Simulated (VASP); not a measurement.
A run of VASP 6.6.1 is set up as follows.

Contents of INCAR:

```
ALGO = Normal ; EDIFF = 1E-7
ENCUT = 520 ; ISIF = 2
ISMEAR = -1 ; ISPIN = 2
LASPH = True ; LCHARG = False
LORBIT = 11 ; LREAL = Auto
LWAVE = False ; MAGMOM = 0 0 0 0 0 0 0 0 0 0 0 0 0 0 0 0 0 0 0 0 0 0 0 0 0 0 0 0 0 0 0 0 0 0 0 0 0 0 0 0 0 0 0 0 0 0 0 0 0 0 0 0 0 0 0 0 0 0 0 0 0 0 0
NBANDS = 167 ; NELECT = 251.0
NELM = 150 ; PREC = Accurate
SIGMA = 0.05
```

KPOINTS

```
k-points
0
Gamma
  1 1 1
```

The input POSCAR:

```
Si
1.0
   10.8600000000      0.0000000000      0.0000000000
    0.0000000000     10.8600000000      0.0000000000
    0.0000000000      0.0000000000     10.8600000000
Si
63
Direct
    0.4997267956     -0.0001650092      0.0003945672
    0.6254318600      0.1251707182      0.1249713628
    0.7502818600      0.2498040516      0.0001309392
    0.8763741252      0.3747872007      0.1247097606
    0.7498767956     -0.0001712707      0.2508031308
    0.8768518416      0.1248126151      0.3760249540
   -0.0084478821     -0.0086506446      0.0031159300
    0.1233232044      0.1230186924      0.1250167587
    0.2519328729      0.2516727440     -0.0000787293
    0.3835290976      0.3833305709      0.1218913444
    0.5147037753      0.5143162983     -0.0025622468
    0.6893006446      0.6859616022      0.0631643646
    0.8604965009      0.8600932781      0.1277700737
    0.2505301105      0.0009497238      0.2514826888
    0.3766701657      0.1280458564      0.3736436464
    0.5022417127      0.2536496317      0.2480058011
    0.6284086556      0.3840704420      0.3659094843
    0.7533639042      0.5152375691      0.2346785451
    0.8763426335      0.6252484346      0.3750839779
    0.4984771639      0.0008365562      0.4999493554
    0.6251125230      0.1236246777      0.6263532228
    0.7501780847      0.2522326888      0.4977093002
    0.8769714549      0.3739389503      0.6250016575
    0.7471946593     -0.0078403315      0.7578189687
    0.8733827808      0.1214594843      0.8768877532
    0.0004606814      0.4989196133      0.0003128913
    0.1254442910      0.6249865562      0.1249089319
    0.2500643646      0.7498394107      0.0000593002
    0.3754610497      0.8755297422      0.1245829650
    0.0011938306      0.2497635359      0.2519266114
    0.1283717311      0.3761455801      0.3737839779
    0.2537449355      0.5018307551      0.2481174033
    0.3832334254      0.6280418048      0.3669479742
    0.5142793738      0.7523578269      0.2360299263
    0.6256141805      0.8756125230      0.3750225599
   -0.0009589319     -0.0013600368      0.5030870166
    0.1252618785      0.1247799263      0.6251290976
    0.2504797422      0.2500012891      0.4998998158
    0.3766370166      0.3762511971      0.6218984346
    0.5022209024      0.5019187845      0.4963642726
    0.6254556169      0.6249468692      0.6247994475
    0.7502961326      0.7497806630      0.5001511050
    0.8733489871      0.8730322284      0.6285466851
    0.2471838858     -0.0014494475      0.7513781768
    0.3742966851      0.1247411602      0.8734440147
    0.4983593923      0.2499058011      0.7491552486
    0.6256039595      0.3748592081      0.8742131676
    0.7499245856      0.4989994475      0.7500131676
    0.8601674033      0.6219793738      0.8901778085
    0.0004280847      0.7496162983      0.2509082873
    0.1254059853      0.8769310313      0.3758162983
    0.0012561694      0.4981325967      0.5001138122
    0.1231182320      0.6249982505      0.6271629834
    0.2517104972      0.7500753223      0.4984904236
    0.3743383057      0.8766164825      0.6251279006
   -0.0009211786      0.2468632597      0.7512492634
    0.1254616943      0.3741031308      0.8730077348
    0.2505071823      0.4984570902      0.7489769797
    0.3754669429      0.6253664825      0.8743238490
    0.4996976059      0.7495816759      0.7500346225
    0.6229284530      0.8612430939      0.8886935543
   -0.0087188766      0.7468220994      0.7589033149
    0.1215461326      0.8729665746      0.8769901473
```

Potentials or basis: VASP PAW LDA potentials, release 64 (Si).

Launch:

```bash
$ cat potpaw_LDA.64/Si/POTCAR > POTCAR
$ mpirun -np 1 vasp_gam > vasp.out
```

Q: Predict the largest force.

A: 0.018 eV/Å.

Q: What does it give for the net moment?

A: 0.00 μB per cell.

Forces in eV/Å, atoms in the order of the input:
```
Si  -0.005  0.003  0.003
Si  -0.004 -0.001  0.000
Si   0.004 -0.004  0.002
Si   0.000  0.001 -0.003
Si  -0.003  0.001  0.004
Si   0.001  0.000  0.000
Si   0.002  0.002  0.005
Si  -0.001  0.000 -0.003
Si   0.000 -0.001  0.004
Si   0.001  0.001  0.000
Si   0.006  0.002  0.001
Si  -0.016  0.007  0.001
Si   0.007  0.005 -0.007
Si  -0.001 -0.002 -0.001
Si  -0.001  0.000 -0.001
Si  -0.001  0.001  0.001
Si   0.004  0.001 -0.001
Si  -0.001 -0.007  0.007
Si   0.001  0.002  0.000
Si   0.004 -0.002  0.000
Si   0.001 -0.002  0.002
Si  -0.002  0.000  0.001
Si   0.000 -0.001 -0.001
Si  -0.002  0.000  0.000
Si   0.001  0.003 -0.002
Si  -0.001  0.002  0.001
Si  -0.004  0.001  0.000
Si   0.002 -0.006  0.002
Si  -0.004  0.003 -0.001
Si  -0.001  0.001 -0.002
Si  -0.003  0.001 -0.001
Si  -0.001 -0.001  0.001
Si   0.001 -0.002 -0.002
Si   0.010 -0.001 -0.008
Si   0.000  0.001  0.003
Si  -0.004 -0.002  0.003
Si  -0.003  0.003 -0.002
Si   0.003  0.000 -0.001
Si  -0.001  0.001  0.000
Si  -0.001 -0.001 -0.001
Si  -0.004  0.001  0.002
Si   0.004 -0.002  0.003
Si   0.000  0.002 -0.003
Si  -0.004 -0.003  0.003
Si   0.001  0.000 -0.003
Si   0.005  0.001  0.001
Si   0.001 -0.003 -0.002
Si  -0.002 -0.002  0.000
Si   0.010  0.006 -0.007
Si   0.000  0.000  0.000
Si   0.000 -0.002  0.002
Si  -0.002  0.002 -0.001
Si   0.000  0.004 -0.001
Si  -0.001 -0.003  0.001
Si   0.000  0.001  0.000
Si  -0.004 -0.002  0.003
Si   0.000 -0.003  0.002
Si  -0.001  0.003  0.003
Si  -0.003  0.002 -0.003
Si  -0.004 -0.004 -0.003
Si   0.006 -0.007  0.006
Si   0.003 -0.007 -0.003
Si   0.002  0.002 -0.002
```

Caveat: the k points lie up to 0.58 Å⁻¹ apart; the cell carries a net charge on a neutralising background, which shifts energy and pressure; no moment was typed at the start, so none could form.

Timing: the LDA single point behind this (63 atoms in its input) took 16 min on one MPI rank of Intel Xeon Platinum 8259CL (Skylake/Cascade Lake). The host was shared, so the time is rough.
